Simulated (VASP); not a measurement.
Here is a VASP 6.6.1 calculation.

File INCAR:

```
PREC = Accurate ; ENCUT = 520
EDIFF = 1E-6 ; ISMEAR = 0
SIGMA = 0.02 ; LREAL = Auto
LASPH = True ; NELM = 80
ALGO = Normal ; ISIF = 2
LWAVE = False ; LCHARG = False
GGA = PE ; NBANDS = 86
```

The input KPOINTS:

```
regular mesh
0
Gamma
  4 4 4
```

POSCAR

```
CsPb2Br5
1.0
   -4.2634829659      4.2634829659      7.6956211265
    4.2634829659     -4.2634829659      7.6956211265
    4.2634829659      4.2634829659     -7.6956211265
Cs Pb Br
2 4 10
Direct
    0.7500000000      0.7500000000      0.0000000000
    0.2500000000      0.2500000000      0.0000000000
    0.6663552816      0.8336447184      0.5000000000
    0.3336447184      0.1663552816      0.5000000000
    0.8336447184      0.3336447184      0.1672894368
    0.1663552816      0.6663552816      0.8327105632
    0.5000000000      0.5000000000      0.0000000000
    0.0000000000      0.0000000000      0.0000000000
    0.7195603693      0.5242862978      0.5000000000
    0.2804396307      0.4757137022      0.5000000000
    0.0242862978      0.2195603693      0.5000000000
    0.9757137022      0.7804396307      0.5000000000
    0.5242862978      0.0242862978      0.8047259285
    0.4757137022      0.9757137022      0.1952740715
    0.2195603693      0.7195603693      0.1952740715
    0.7804396307      0.2804396307      0.8047259285
```

Potentials or basis: VASP PAW PBE potentials, release 64 (Cs_sv, Pb_d, Br).

Command:

```console
$ cat potpaw_PBE.64/Cs_sv/POTCAR potpaw_PBE.64/Pb_d/POTCAR potpaw_PBE.64/Br/POTCAR > POTCAR
$ mpirun -np 1 vasp_std > vasp.out
```

(1) Predict the band gap on the k mesh.

(2) What does it give for the largest force?

(3) Estimate the pressure.

Results:

(1) 3.06 eV (least direct gap 3.23 eV).

(2) 0.011 eV/Å.

(3) 0.7 GPa.

Caveat: spin-orbit coupling is left out, which moves the levels of the heavy elements.

Cost: the PBE single point behind this (16 atoms in its input) needed 56 min (wall time) on one MPI rank of Intel Xeon 8259CL. The host was shared with other jobs, which can slow a run.
